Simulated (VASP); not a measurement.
Wanted: the native input for a VASP 6.6.1 run.

```
Task                   : single point
Functional             : LDA
Potentials or basis    : VASP PAW LDA potentials, release 64 (Zn, O)
Cutoff                 : 520 eV
k mesh                 : 12 × 12 × 1
Occupations            : gaussian, width 0.02 eV
Spin                   : no spin polarisation
Dipole correction      : yes
Further INCAR settings : ALGO = Normal; EDIFF = 1e-06; NBANDS = 16; NELMDL = -8
```

The structure of ZnO lies in POSCAR:

```
ZnO
1.0
    3.0370000000      0.0000000000      0.0000000000
   -1.5185000000      2.6301191513      0.0000000000
    0.0000000000      0.0000000000     28.0000000000
Zn O
1 1
Direct
    0.3333333333      0.6666666667      0.5000000000
    0.6666666667      0.3333333333      0.5000000000
```

The input as run:

INCAR

```
SYSTEM = ZnO
  ALGO = Normal
  DIPOL = 0.5 0.5 0.500
  EDIFF = 1E-6
  ENCUT = 520
  GGA = CA
  GGA_COMPAT = .FALSE.
  IDIPOL = 3
  ISIF = 2
  ISMEAR = 0
  LASPH = .TRUE.
  LCHARG = .FALSE.
  LDIPOL = .TRUE.
  LREAL = .FALSE.
  LWAVE = .FALSE.
  NBANDS = 16
  NELM = 120
  NELMDL = -8
  PREC = Accurate
  SIGMA = 0.02
```

KPOINTS

```
k-points
0
G
  12 12 1
  0 0 0
```

Potentials or basis: VASP PAW LDA potentials, release 64 (Zn, O).

Command:

```sh
$ cat potpaw_LDA.64/Zn/POTCAR potpaw_LDA.64/O/POTCAR > POTCAR
$ mpirun -np 1 vasp_std > vasp.out
```

It gave:

- Band gap on the k mesh: 1.58 eV

Run time: 2.7 min on 1 thread of Intel Xeon 8481C, with other jobs on the host, peak memory 0.29 GiB.
